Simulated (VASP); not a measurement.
Input of a VASP 6.6.1 run:

Contents of INCAR:

```
PREC = Accurate ; ENCUT = 500
EDIFF = 1E-6 ; ISMEAR = 0
SIGMA = 0.2 ; LREAL = False
LASPH = True ; NELM = 120
ALGO = Normal ; ISIF = 2
LWAVE = False ; LCHARG = False
GGA = PE ; NBANDS = 42
GGA_COMPAT = False
```

KPOINTS

```
Automatic mesh
0
Gamma
  3 3 2
```

File POSCAR:

```
Sn2GeTe4
1.0
    6.2728423388      0.0000000029      0.0000000000
   -3.1364211719      5.4324408179      0.0000000000
    0.0000000000      0.0000000000      6.3539461305
Sn Ge Te
2 1 4
Direct
    0.3333333333      0.6666666667      0.5000000000
    0.6666666667      0.3333333333      0.5000000000
    0.0000000000      0.0000000000      0.5000000000
    0.5003260533      0.0000000000      0.0000000000
    0.0000000000      0.5003260533      0.0000000000
    0.4996739467      0.4996739467      0.0000000000
    0.0000000000      0.0000000000      0.0000000000
```

Potentials or basis: VASP PAW PBE potentials, release 64 (Sn_d, Ge_d, Te).

Launch:

```bash
$ cat potpaw_PBE.64/Sn_d/POTCAR potpaw_PBE.64/Ge_d/POTCAR potpaw_PBE.64/Te/POTCAR > POTCAR
$ mpirun -np 1 vasp_std > vasp.out
```

Problem. Estimate the pressure.

Solution. -0.4 GPa.

Problem. Estimate the largest force.

Solution. 0.003 eV/Å.

Problem. What does it give for the band gap on the k mesh?

Solution. Zero (bands 33 and 34 overlap by 1.17 eV).

Forces in eV/Å, atoms in the order of the input:
```
Sn   0.000  0.000  0.000
Sn   0.000  0.000  0.000
Ge   0.000  0.000  0.000
Te  -0.003  0.000  0.000
Te   0.002 -0.003  0.000
Te   0.002  0.003  0.000
Te   0.000  0.000  0.000
```

Caveat: the k points lie up to 0.49 Å⁻¹ apart, too coarse for converged energies and pressures of a metal; spin-orbit coupling is left out, which moves the levels of the heavy elements.

The PBE single point behind this (7 atoms in its input) took 58 s of wall time on one MPI rank of Intel Xeon 8481C. The host was shared, so the time is rough.
